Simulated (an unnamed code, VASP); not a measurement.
**Two plane-wave programs on Re**

INCAR

```
  PREC = Accurate
  ENCUT = 600
  EDIFF = 1E-6
  ISMEAR = -1
  SIGMA = 0.01
  LREAL = False
  LASPH = True
  NELM = 120
  ALGO = Normal
  ISIF = 2
  LWAVE = False
  LCHARG = False
  GGA = CA
  NBANDS = 14
  GGA_COMPAT = False
```

The input KPOINTS:

```
Automatic mesh
0
Gamma
  13 13 7
```

Contents of POSCAR:

```
Re
1.0
    2.7391880258      0.0000000000      0.0000000000
   -1.3695940129      2.3722064161      0.0000000000
    0.0000000000      0.0000000000      4.4118668232
Re
2
Direct
    0.3333333333      0.6666666667      0.2500000000
    0.6666666667      0.3333333333      0.7500000000
```

Input for the unnamed code:

```yaml
crystal:
  lattice:
    - [2.7391880258, 0.0, 0.0]
    - [-1.3695940129, 2.3722064161, 0.0]
    - [0.0, 0.0, 4.4118668232]
  atoms:
    - { symbol: Re, position: [0.3333333333, 0.6666666667, 0.25] }
    - { symbol: Re, position: [0.6666666667, 0.3333333333, 0.75] }
hamiltonian:
  xc: lda
  pseudopotentials:
    kind: paw
    paw:
      Re: "pseudopotentials/Re.paw"
basis:
  ecutwfc: 420
  fft_grid_basis: typed
kpoints:
  mp_grid: { grid: [13, 13, 7], shift: [0, 0, 0] }
magnetization:
  spin_polarized: false
scf:
  occupations: { method: fermi_dirac, width: 0.01 }
  lower_state_search: "off"
output:
  stress: true
```

Alike in both runs: task single point; functional LDA; k mesh 13 × 13 × 7; occupations fermi-dirac, width 0.01 eV; no spin polarisation.

|  | VASP | unnamed code |
| --- | --- | --- |
| version | VASP 6.6.1 | unnamed code |
| potentials or method | VASP PAW LDA potentials, release 64 (Re), cutoff 600 eV | plane waves (420 eV) with PAW, scalar-relativistic |
| valence electrons in the cell | 14 | 30 |

```tsv
	VASP	unnamed code	unnamed code less VASP
pressure (GPa)	1.3	-0.3	-1.67
traceless stress, the component that is largest in VASP (GPa)	-0.47	-0.47	+0.003
```

LDA's correlation is that of Perdew and Zunger in VASP and of Perdew and Wang (1992) in the unnamed code. VASP's potentials hold 14 valence electrons a cell and the unnamed code's 30, so a difference there can come from the potentials and not from the codes.

Neither program's run includes spin-orbit coupling.

Time and hardware:

- unnamed code: 0.67 s of wall time on 2 threads of an Intel Xeon 6975P-C (Granite Rapids), started by `dft run input.yaml --threads 2 --pin off --max-ram 5120MiB --backend cpu --events-out ev --progress --plain --runs-dir out`.

Each time is that of a single run on a host shared with other jobs, which can slow it. A time includes anything else that the run computed. The unnamed code was a development build.
